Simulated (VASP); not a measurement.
# Ir (P6_3/mmc) in VASP: further runs, part 2 of 2

VASP 6.6.1. Earlier steps stand in the parts before.

**3. Single point, LDA**

The input, INCAR:

```
ALGO = Normal
EDIFF = 1E-6
ENCUT = 500
GGA = CA
GGA_COMPAT = F
ISIF = 2
ISMEAR = 0
LASPH = T
LCHARG = F
LREAL = F
LWAVE = F
NBANDS = 16
NELM = 120
PREC = Accurate
SIGMA = 0.1
```

The input, KPOINTS:

```
k-points
0
Gamma
  9 9 4
```

The input, POSCAR:

```
Ir
1.0
    2.7030541958      0.0000000000      0.0000000000
   -1.3515270979      2.3409136014      0.0000000000
    0.0000000000      0.0000000000      4.3865887121
Ir
2
Direct
    0.3333333333      0.6666666667      0.2500000000
    0.6666666667      0.3333333333      0.7500000000
```

Potentials or basis: VASP PAW LDA potentials, release 64 (Ir).

Command:

```bash
$ cat potpaw_LDA.64/Ir/POTCAR > POTCAR
$ mpirun -np 1 vasp_std > vasp.out
```

OUTCAR:

```text
EDIFF = 1E-6
   ENCUT = 500
   GGA = CA
   ISIF = 2
   ISMEAR = 0
   LASPH = T
   LREAL = F
   NELM = 120
   PREC = Accurate

 ion  position               nearest neighbor table
   1  0.333  0.667  0.250-   2 2.69   2 2.69   2 2.69   2 2.69   2 2.69   2 2.69
   2  0.667  0.333  0.750-   1 2.69   1 2.69   1 2.69   1 2.69   1 2.69   1 2.69

  LATTYP: Found a hexagonal cell.
 ALAT       =     2.7030541958
 C/A-ratio  =     1.6228267709

  Lattice vectors:

 A1 = (   2.7030541958,   0.0000000000,   0.0000000000)
 A2 = (  -1.3515270979,   2.3409136014,   0.0000000000)
 A3 = (   0.0000000000,   0.0000000000,   4.3865887121)

Analysis of symmetry for initial positions (statically):
=====================================================================
 Subroutine PRICEL returns:
 Original cell was already a primitive cell.

 Routine SETGRP: Setting up the symmetry group for a
 hexagonal supercell.

 Subroutine GETGRP returns: Found 24 space group operations
 (whereof 12 operations were pure point group operations)
 out of a pool of 24 trial point group operations.

The static configuration has the point symmetry D_3d.
 The point group associated with its full space group is D_6h.

Analysis of symmetry for dynamics (positions and initial velocities):
=====================================================================
 Subroutine PRICEL returns:
 Original cell was already a primitive cell.

 Routine SETGRP: Setting up the symmetry group for a
 hexagonal supercell.

 Subroutine GETGRP returns: Found 24 space group operations
 (whereof 12 operations were pure point group operations)
 out of a pool of 24 trial point group operations.

The dynamic configuration has the point symmetry D_3d.
 The point group associated with its full space group is D_6h.

 Subroutine INISYM returns: Found 24 space group operations
 (whereof 12 operations are pure point group operations),
 and found     1 'primitive' translations

----------------------------------------------------------------------------------------

                                     Primitive cell

  volume of cell :      27.7567

  direct lattice vectors                    reciprocal lattice vectors
     2.703054196  0.000000000  0.000000000     0.369951887  0.213591821  0.000000000
    -1.351527098  2.340913601  0.000000000     0.000000000  0.427183643  0.000000000
     0.000000000  0.000000000  4.386588712     0.000000000  0.000000000  0.227967577

  length of vectors
     2.703054196  2.703054196  4.386588712     0.427183643  0.427183643  0.227967577

  position of ions in fractional coordinates (direct lattice)
     0.333333333  0.666666667  0.250000000
     0.666666667  0.333333333  0.750000000

  ion indices of the primitive-cell ions
   primitive index   ion index
                 1           1
                 2           2

----------------------------------------------------------------------------------------

 KPOINTS: k-points

Automatic generation of k-mesh.
 Grid dimensions read from file:
 generate k-points for:    9    9    4

 Generating k-lattice:

  Cartesian coordinates                     Fractional coordinates (reciprocal lattice)
     0.041105765  0.023732425  0.000000000     0.111111111 -0.000000000  0.000000000
     0.000000000  0.047464849  0.000000000     0.000000000  0.111111111  0.000000000
     0.000000000  0.000000000  0.056991894     0.000000000  0.000000000  0.250000000

  Length of vectors
     0.047464849  0.047464849  0.056991894

  Shift w.r.t. Gamma in fractional coordinates (k-lattice)
     0.000000000  0.000000000  0.000000000

 Subroutine IBZKPT returns following result:
 ===========================================

 Found     36 irreducible k-points:

 Following reciprocal coordinates:
            Coordinates               Weight
  0.000000  0.000000  0.000000      1.000000
  0.111111  0.000000  0.000000      6.000000
  0.222222  0.000000  0.000000      6.000000
  0.333333  0.000000  0.000000      6.000000
  0.444444  0.000000  0.000000      6.000000
  0.111111  0.111111  0.000000      6.000000
[... 16 lines left out ...]
  0.333333  0.222222  0.250000     24.000000
  0.333333  0.333333  0.250000      4.000000
 [... further k-points ...]
   k-points           NKPTS =     36   k-points in BZ     NKDIM =     36   number of bands    NBANDS=     16
   number of dos      NEDOS =    301   number of ions     NIONS =      2
   total plane-waves  NPLWV =  12800
   dimension x,y,z NGX =    20 NGY =   20 NGZ =   32
   dimension x,y,z NGXF=    40 NGYF=   40 NGZF=   64
   ions per type =               2
   NGX,Y,Z   is equivalent  to a cutoff of  12.30, 12.30, 12.13 a.u.
   NGXF,Y,Z  is equivalent  to a cutoff of  24.60, 24.60, 24.26 a.u.
 SYSTEM =  unknown system
   PREC   = accura    normal or accurate (medium, high low for compatibility)
   ISTART =      0    job   : 0-new  1-cont  2-samecut
   ICHARG =      2    charge: 1-file 2-atom 10-const
   ISPIN  =      1    spin polarized calculation?
   LNONCOLLINEAR =      F non collinear calculations
   LSORBIT =      F    spin-orbit coupling
   LASPH  =      T    aspherical Exc in radial PAW
   ENCUT  =  500.0 eV  36.75 Ry    6.06 a.u.   4.93  4.93  8.00*2*pi/ulx,y,z
   NELM   =    120;   NELMIN=  2; NELMDL= -5     # of ELM steps
   EDIFF  = 0.1E-05   stopping-criterion for ELM
   LREAL  =      F    real-space projection
   EDIFFG = 0.1E-04   stopping-criterion for IOM
   NSW    =      0    number of steps for IOM
   IBRION =     -1    ionic relax: 0-MD 1-quasi-New 2-CG
   NFREE  =      0    steps in history (QN), initial steepest desc. (CG)
   ISIF   =      2    stress and relaxation
   ISYM   =      2    0-nonsym 1-usesym 2-fastsym
   POTIM  = 0.5000    time-step for ionic-motion
   TEBEG  =    0.0;   TEEND  =   0.0 temperature during run
   PSTRESS=    0.0 pullay stress
   NELECT =      18.0000    total number of electrons
   NUPDOWN=      -1.0000    fix difference up-down
   EMIN   =  10.00;   EMAX   =-10.00  energy-range for DOS
   EFERMI =   0.00;   METHOD = LEGACY
   ISMEAR =     0;   SIGMA  =   0.10  broadening in eV -4-tet -1-fermi 0-gaus
   EFERMI_NEDOS =   21; number of points for ismear=-14 and -15
   IALGO  =     38    algorithm
   IMIX   =      4    mixing-type and parameters
     AMIX     =   0.40;   BMIX     =  1.00
     AMIX_MAG =   1.60;   BMIX_MAG =  1.00
  volume/ion in A,a.u.               =      13.88        93.66
  Fermi-wavevector in a.u.,A,eV,Ry     =   1.417022  2.677784 27.319844  2.007952
  Thomas-Fermi vector in A             =   2.538296
   LORBIT       =      0    0 simple, 1 ext, 2 COOP (PROOUT), +10 PAW based schemes
   GGA     = CA    functional components
   LHFCALC =     F    Hartree Fock is set to
   AEXX    =    0.0000 exact exchange contribution
   IVDW    =     0    specifies the selected vdW correction
   LEPSILON=     F    determine dielectric tensor
   LRPA    =     F    only Hartree local field effects (RPA)
 non-spin polarized calculation
 Gauss-broadening in eV      SIGMA  =   0.10
  energy-cutoff  :      500.00
  volume of cell :       27.76
 maximum number of plane-waves:       732
 NGX is ok and might be reduce to    20

 number of electron      18.0000001 magnetization

 Free energy of the ion-electron system (eV)
  ---------------------------------------------------
  ext. energy  EPLUGINS =         0.00000000
  ---------------------------------------------------
  free energy    TOTEN  =       -20.55014014 eV

  energy without entropy =      -20.54470303  energy(sigma->0) =      -20.54742159

 E-fermi :  10.6799     XC(G=0): -14.2494

 val. band max:       10.5678405837   @ k =   0.3333   0.1111   0.2500
 cond. band min:      10.7204399454   @ k =   0.3333   0.3333   0.0000
 fundamental gap:      0.1525993617
 Fermi energy:        10.6798766734

 k-point     1 :       0.0000    0.0000    0.0000
  band No.  band energies     occupation
      1      -0.6619      2.00000
      2       2.3567      2.00000
      3       6.6682      2.00000
      4       6.7821      2.00000
      5       6.7821      2.00000
      6       7.4658      2.00000
[... 8 lines left out ...]
     15      27.1769      0.00000
     16      28.3186      0.00000
[... 419 lines left out ...]
 k-point    24 :       0.3333    0.3333    0.2500
  band No.  band energies     occupation
      1       4.1484      2.00000
      2       4.4799      2.00000
      3       4.4799      2.00000
      4       5.5028      2.00000
      5       6.4371      2.00000
      6       6.4371      2.00000
[... 8 lines left out ...]
     15      21.6339      0.00000
     16      22.8180      0.00000

 [... further k-points ...]

------------------------ aborting loop because EDIFF is reached ----------------------------------------

  FORCE on cell =-STRESS in cart. coord.  units (eV):
  Direction    XX          YY          ZZ          XY          YZ          ZX
  --------------------------------------------------------------------------------------
  -------------------------------------------------------------------------------------
  Total        0.4547191      0.4547191      0.4533780      0.0000000      0.0000000      0.0000000
  in kB       26.2474272     26.2474272     26.1700165      0.0000000      0.0000000      0.0000000
  external PRESSURE =      26.2216237 kB  Pullay stress =       0.0000000 kB

 VOLUME and BASIS-vectors are now :
 -----------------------------------------------------------------------------
  energy-cutoff  :      500.00
  volume of cell :       27.76
      direct lattice vectors                 reciprocal lattice vectors
     2.703054196  0.000000000  0.000000000     0.369951887  0.213591821  0.000000000
    -1.351527098  2.340913601  0.000000000     0.000000000  0.427183643  0.000000000
     0.000000000  0.000000000  4.386588712     0.000000000  0.000000000  0.227967577

 POSITION                                       TOTAL-FORCE (eV/Angst)
 -----------------------------------------------------------------------------------
     -0.00000      1.56061      1.09665        -0.000000      0.000000      0.000000
      1.35153      0.78030      3.28994         0.000000     -0.000000      0.000000
 -----------------------------------------------------------------------------------
    total drift:                               -0.000000      0.000000     -0.000000

  FREE ENERGIE OF THE ION-ELECTRON SYSTEM (eV)
  ---------------------------------------------------
  free  energy   TOTEN  =       -20.5501401426 eV

  energy  without entropy=      -20.5447030348  energy(sigma->0) =      -20.54742159
```

OSZICAR:

```text
N       E                     dE             d eps       ncg     rms          rms(c)
DAV:   1     0.141300305979E+03    0.14130E+03   -0.82850E+03  1152   0.110E+03
DAV:   2    -0.179656611908E+02   -0.15927E+03   -0.14353E+03  1152   0.309E+02
DAV:   3    -0.216878817458E+02   -0.37222E+01   -0.36626E+01  1616   0.568E+01
DAV:   4    -0.217290094643E+02   -0.41128E-01   -0.41121E-01  1272   0.507E+00
DAV:   5    -0.217302109981E+02   -0.12015E-02   -0.12015E-02  1624   0.908E-01    0.239E+01
DAV:   6    -0.207516555673E+02    0.97856E+00   -0.11712E+00  1432   0.143E+01    0.969E+00
DAV:   7    -0.205643711470E+02    0.18728E+00   -0.34880E-01  1520   0.730E+00    0.205E+00
DAV:   8    -0.205545347488E+02    0.98364E-02   -0.58757E-03  1304   0.730E-01    0.987E-01
DAV:   9    -0.205501527545E+02    0.43820E-02   -0.40474E-03  1464   0.855E-01    0.488E-02
DAV:  10    -0.205501471499E+02    0.56046E-05   -0.29595E-05  1744   0.509E-02    0.430E-02
DAV:  11    -0.205501401359E+02    0.70140E-05   -0.58280E-06  1504   0.259E-02    0.978E-04
DAV:  12    -0.205501401426E+02   -0.67305E-08   -0.93502E-08   904   0.217E-03
   1 F= -.20550140E+02 E0= -.20547422E+02  d E =-.543711E-02
```

It took 9.9 s on 1 thread of Intel Xeon (Emerald Rapids), shared host; peak memory 0.13 GiB.

What came out:

```yaml
Free_energy: -20.5501 eV
Pressure: 2.6 GPa
Band_gap_on_the_k_mesh: zero (bands 9 and 10 overlap by 3.18 eV)
```

Caveat: spin-orbit coupling is left out, which moves the levels of the heavy elements.

The gap in the log of VASP goes by the Fermi energy; the results here count the filled bands.